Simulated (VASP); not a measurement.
ZrO2: single point with PBE

The system is ZrO2.

```
CELL_PARAMETERS angstrom
0.00000 2.66583 2.58159
2.66583 0.00000 2.58159
2.66583 2.66583 0.00000
ATOMIC_POSITIONS crystal
Zr 0.00000 0.00000 0.00000
O 0.25000 0.25000 0.25000
O 0.75000 0.75000 0.75000
```

This cell differs from its parent crystal: volume 12.231 Å^3 an atom, c/a of the conventional cell 0.9684.

```yaml
Program: VASP 6.6.1
Task: single point
Functional: PBE
Potentials_or_basis: VASP PAW PBE potentials, release 64 (Zr_sv, O)
Cutoff: 600 eV
k_mesh: 8 × 8 × 8
Occupations: gaussian, width 0.05 eV
Spin: no spin polarisation
Dipole_correction: no
Further_INCAR_settings: ALGO = Normal; EDIFF = 1e-06; NBANDS = 19
```

The pressure is -17.8 GPa and the band gap on the k mesh is 2.71 eV, indirect (least direct gap 3.16 eV).

Stress tensor (GPa, compression positive):
```
-21.83   0.00   0.00
  0.00 -21.83   0.00
  0.00   0.00  -9.76
```

Levels at points of the mesh, in eV from the valence-band top:
```
           k point  band 10  band 11  band 12  band 13  band 14  band 15
(0.00, 0.00, 0.00)    -0.83    -0.83    -0.45     2.71     2.92     5.60
(0.50, 0.00, 0.00)    -2.54    -1.78    -1.73     3.30     3.41     4.92
(0.50, 0.50, 0.00)    -1.66    -1.66     0.00     3.22     3.96     4.93
(0.50, 0.00, 0.50)    -1.78    -1.28    -0.31     3.14     4.00     4.58
```

Wall time 77 s on 1 thread of Intel(R) Xeon(R) Platinum 8488C (Sapphire Rapids), with other jobs on the host, peak memory 0.19 GiB.

 A k mesh can miss the band edges.
